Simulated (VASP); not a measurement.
A run of VASP 6.6.1 is set up as follows.

INCAR

```
ALGO = Normal ; EDIFF = 1E-6
ENCUT = 500 ; GGA = PE
GGA_COMPAT = False ; ISIF = 2
ISMEAR = -1 ; LASPH = True
LCHARG = False ; LREAL = False
LWAVE = False ; NBANDS = 12
NELM = 120 ; PREC = Accurate
SIGMA = 0.06122561905347299
```

KPOINTS

```
k-points
0
Gamma
  23 23 23
```

POSCAR

```
Cr
1.0
    2.3235300254      0.0000000000      0.0000000000
    0.0000000000      2.3235300254      0.0000000000
    0.0000000000      0.0000000000      2.3235300254
Cr
1
Direct
    0.0000000000      0.0000000000      0.0000000000
```

Potentials or basis: VASP PAW PBE potentials, release 64 (Cr_pv).

Run with:

```sh
$ cat potpaw_PBE.64/Cr_pv/POTCAR > POTCAR
$ mpirun -np 1 vasp_std > vasp.out
```

(1) Estimate the pressure.

(2) Estimate the band gap on the k mesh.

## Answers

(1) 3.9 GPa.

(2) zero (band 6 reaches 10.97 eV, above the bottom of band 7 at 9.25 eV).

Caveat: the run has no spin polarisation.

Time and hardware: the PBE single point behind this took 25 s (wall time) on one MPI rank of AMD EPYC 7R13 (Zen 3). The host was shared with other jobs, which can slow a run.
